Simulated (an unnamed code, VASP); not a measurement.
## One calculation of Mo3Se4, two programs

```
Mo Se
1.0
     4.84778    2.79886    3.79561
    -4.84778    2.79886    3.79561
     0.00000   -5.59774    3.79561
Mo Se
6 8
Direct
  0.22300 0.41290 0.54610
  0.54610 0.22300 0.41290
  0.41290 0.54610 0.22300
  0.77700 0.58710 0.45390
  0.45390 0.77700 0.58710
  0.58710 0.45390 0.77700
  0.37920 0.12740 0.74470
  0.74470 0.37920 0.12740
  0.12740 0.74470 0.37920
  0.62080 0.87260 0.25530
  0.25530 0.62080 0.87260
  0.87260 0.25530 0.62080
  0.21370 0.21370 0.21370
  0.78630 0.78630 0.78630
```

Alike in both runs: task single point; functional r2SCAN; k mesh 4 × 4 × 4; occupations gaussian, width 0.0104 eV; no spin polarisation.

|  | VASP | unnamed code |
| --- | --- | --- |
| version | VASP 6.6.1 | unnamed code |
| potentials or method | VASP PAW PBE potentials, release 64 (Mo_sv, Se) | PAW plane waves |
| plane-wave cutoff (eV) | 520 | 500 |
| valence electrons in the cell | 132 | 212 |

The unnamed code gave:

- pressure (GPa): -4.9
- traceless stress, the component that is largest in VASP (GPa): -0.15
- rms of the force components (eV/Å): 0.425

Problem. Estimate VASP's values.

Solution. Pressure (GPa): -4.6; traceless stress, the component that is largest in VASP (GPa): -0.16; rms of the force components (eV/Å): 0.407.

VASP's potentials were made for PBE, not for r2SCAN. Atom by atom the forces differ by 0.018 eV/Å (rms over components). The functional is the same, so the differences come from potentials, cutoffs and numerics. VASP's potentials hold 132 valence electrons a cell and the unnamed code's 212, so a difference there can come from the potentials and not from the codes. The unnamed code's warnings: structure snapped to symmetry.

Run times:

|  | VASP | unnamed code |
| --- | --- | --- |
| wall time | not given | 279 s |
| run on | 1 core | 1 thread |
| processor | Intel Xeon 8259CL | Intel Xeon Platinum 8488C (Sapphire Rapids) |
| launch command | `mpirun -np 1 vasp_std > vasp.out` | `dft run input.yaml --threads 1 --pin off --max-ram 2560MiB --backend cpu --events-out ev --progress --plain --runs-dir out` |

Each run was timed once on a shared host, so it is rough. A run may also have computed things that aren't shown. The unnamed code was a development build. These times show the scale of the cost.
